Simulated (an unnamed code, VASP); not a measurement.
**NbP: VASP beside the unnamed code**

INCAR

```
  PREC = Accurate
  ENCUT = 520
  EDIFF = 1E-6
  ISMEAR = 0
  SIGMA = 0.05
  LREAL = False
  LASPH = True
  NELM = 80
  ALGO = Normal
  ISIF = 2
  LWAVE = False
  LCHARG = False
  GGA = CA
  NBANDS = 26
```

Contents of KPOINTS:

```
regular mesh
0
Gamma
  14 14 14
```

The input POSCAR:

```
NbP
1.0
   -1.6731146522      1.6731146522      5.7174130330
    1.6731146522     -1.6731146522      5.7174130330
    1.6731146522      1.6731146522     -5.7174130330
Nb P
2 2
Direct
    0.5000094769      0.5000094769      0.0000000000
    0.2500094769      0.7500094769      0.5000000000
    0.0826190931      0.0826190931      0.0000000000
    0.8326190931      0.3326190931      0.5000000000
```

Input for the unnamed code:

```yaml
crystal:
  lattice:
    - [-1.6731146522, 1.6731146522, 5.717413033]
    - [1.6731146522, -1.6731146522, 5.717413033]
    - [1.6731146522, 1.6731146522, -5.717413033]
  atoms:
    - { symbol: Nb, position: [0.5000094769, 0.5000094769, 0.0] }
    - { symbol: Nb, position: [0.2500094769, 0.7500094769, 0.5] }
    - { symbol: P, position: [0.0826190931, 0.0826190931, 0.0] }
    - { symbol: P, position: [0.8326190931, 0.3326190931, 0.5] }
basis:
  ecutwfc: 420
  ecutrho_ratio: 4
kpoints:
  mp_grid: { grid: [14, 14, 14] }
hamiltonian:
  xc: lda
scf:
  occupations: { method: gaussian, width: 0.05 }
output:
  forces: true
  stress: true
  eigenvalues: true
  populations: true
```

Alike in both runs: task single point; functional LDA; k mesh 14 × 14 × 14; occupations gaussian, width 0.05 eV; no spin polarisation.

|  | VASP | unnamed code |
| --- | --- | --- |
| version | VASP 6.6.1 | unnamed code |
| potentials or method | VASP PAW LDA potentials, release 64 (Nb_sv, P) | scalar-relativistic, plane waves, PAW |
| plane-wave cutoff (eV) | 520 | 420 |
| valence electrons in the cell | 36 | 36 |

```csv
,VASP,unnamed code,unnamed code less VASP
gap on the k mesh at the Fermi level (eV),none,none,-
pressure (GPa),-8.5,-8.4,+0.12
"traceless stress, the component that is largest in VASP (GPa)",0.38,0.39,+0.006
```

LDA's correlation is that of Perdew and Zunger in VASP and of Perdew and Wang (1992) in the unnamed code. A gap of «none» marks a metal or a gap that the smearing closes.

Cost of the runs:

|  | VASP | unnamed code |
| --- | --- | --- |
| wall time | not given | 12 s |
| run on | 1 core | 4 threads |
| processor | AMD EPYC 9R45 (Zen 5) | Arm Neoverse V1 |
| launch command | `mpirun -np 1 vasp_std > vasp.out` | `dft run input.yaml --threads 4 --pin off --max-ram 7168MiB --backend cpu --events-out ev --progress --plain --runs-dir out` |

Each run was timed once on a shared host, so it is rough. A run may also have computed things that aren't shown. The unnamed code was a development build. These times show the scale of the cost.
